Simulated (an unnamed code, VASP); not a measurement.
CuI: VASP beside the unnamed code

```
CELL_PARAMETERS angstrom
0.00000 3.01204 3.01204
3.01204 0.00000 3.01204
3.01204 3.01204 0.00000
ATOMIC_POSITIONS crystal
Cu 0.25000 0.25000 0.25000
I 0.00000 0.00000 0.00000
```

Alike in both runs: task single point; functional PBE; k mesh 6 × 6 × 6; no spin polarisation.

|  | VASP | unnamed code |
| --- | --- | --- |
| version | VASP 6.6.1 | unnamed code |
| potentials or method | VASP PAW PBE potentials, release 64 (Cu, I) | plane waves |
| plane-wave cutoff (eV) | 520 | 420 |
| occupations | gaussian, width 0.01 eV | fixed |
| valence electrons in the cell | 18 | 36 |

|  | VASP | unnamed code | unnamed code less VASP |
| --- | --- | --- | --- |
| gap on the k mesh at the Fermi level (eV) | 1.19 | 1.17 | -0.023 |
| pressure (GPa) | 1.2 | 1.2 | 0.00 |

VASP's potentials hold 18 valence electrons a cell and the unnamed code's 36, so a difference there can come from the potentials and not from the codes.

Neither program's run includes spin-orbit coupling.

Cost of the runs:

- unnamed code: 1.2 s of wall time on 4 threads of an Arm Neoverse N1, started by `dft run input.yaml --threads 4 --pin off --max-ram 3686MiB --backend cpu --events-out ev --progress --plain --runs-dir out`.

Each run was timed once on a shared host, so it is rough. A time includes anything else that the run computed. The unnamed code was a development build. These times show the scale of the cost.
